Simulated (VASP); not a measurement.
The system is RbNaF2.

```
Na Rb F
1.0
     1.78683    1.03162    6.06827
    -1.78683    1.03162    6.06827
     0.00000   -2.06325    6.06827
Na Rb F
1 1 2
Direct
  0.00000 0.00000 0.00000
  0.50000 0.50000 0.50000
  0.26547 0.26547 0.26547
  0.73453 0.73453 0.73453
```

Program: VASP 6.6.1. Alike in all runs: task single point; no spin polarisation; cell as given; k mesh 4 × 4 × 4; smearing gaussian 0.01 eV.

Question: Order these runs on this cell by their band gap on the k mesh, lowest first.
A. level r2SCAN; potentials or basis VASP PAW PBE potentials, release 64 (Na_pv, Rb_sv, F); cutoff (eV) 660
B. level PBE; potentials or basis VASP PAW PBE potentials, release 64 (Na_pv, Rb_sv, F); cutoff (eV) 600
C. level LDA; potentials or basis VASP PAW LDA potentials, release 64 (Na_pv, Rb_sv, F); cutoff (eV) 600

Answer: C (5.48 eV), B (5.83 eV), A (6.60 eV).

Caveats: all runs use coarse meshes.

A k mesh can miss the band edges.

Cost: 3 timed runs behind this (inputs of 4 atoms) needed 96 s to 6 min of wall time each, on one MPI rank of Intel Xeon (Emerald Rapids) or Intel Xeon 8481C. The hosts were shared with other jobs.
